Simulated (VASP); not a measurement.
Here is a VASP 6.6.1 calculation.

INCAR

```
SYSTEM = KRbF2
ALGO     = Normal         ! electronic algorithm
EDIFF    = 1E-7           ! SCF threshold, eV
ENCUT    = 520            ! plane-wave cutoff, eV
GGA      = PE             ! functional
ISIF     = 2              ! what is computed and relaxed
ISMEAR   = 0              ! smearing method
LASPH    = .True.         ! aspherical terms in the spheres
LCHARG   = .True.         ! write CHGCAR
LELF     = .True.         ! ELF
LREAL    = .False.        ! projectors in reciprocal space
LVHAR    = .True.       
LWAVE    = .False.        ! write WAVECAR
NBANDS   = 24             ! bands
NELM     = 80             ! most SCF steps
PREC     = Accurate       ! precision mode
SIGMA    = 0.01           ! smearing width, eV
```

The input KPOINTS:

```
k-points
0
Gamma
  8 8 8
  0 0 0
```

The input POSCAR:

```
KRbF2
1.0
    1.9328291965      1.1159194569      6.3452294827
   -1.9328291965      1.1159194569      6.3452294827
    0.0000000000     -2.2318389138      6.3452294827
K Rb F
1 1 2
Direct
    1.0000000000      0.0000000000      0.0000000000
    0.5000000000      0.5000000000      0.5000000000
    0.2548798257      0.2548798257      0.2548798257
    0.7451201743      0.7451201743      0.7451201743
```

Potentials or basis: VASP PAW PBE potentials, release 64 (K_sv, Rb_sv, F).

Command:

```bash
$ cat potpaw_PBE.64/K_sv/POTCAR potpaw_PBE.64/Rb_sv/POTCAR potpaw_PBE.64/F/POTCAR > POTCAR
$ mpirun -np 1 vasp_std > vasp.out
```

Predict the band gap on the k mesh.

5.98 eV.

Predict the largest force.

0.023 eV/Å.

Predict the pressure.

1.8 GPa.

Forces on the atoms (eV/Å):
```
K    0.000  0.000  0.000
Rb   0.000  0.000  0.000
F    0.000  0.000 -0.023
F    0.000  0.000  0.023
```

A k mesh can miss the band edges.

Run time: the PBE single point behind this (4 atoms in its input) took 7.2 min on one MPI rank of Intel Xeon Platinum 8488C (Sapphire Rapids). The host was shared, so the time is rough.
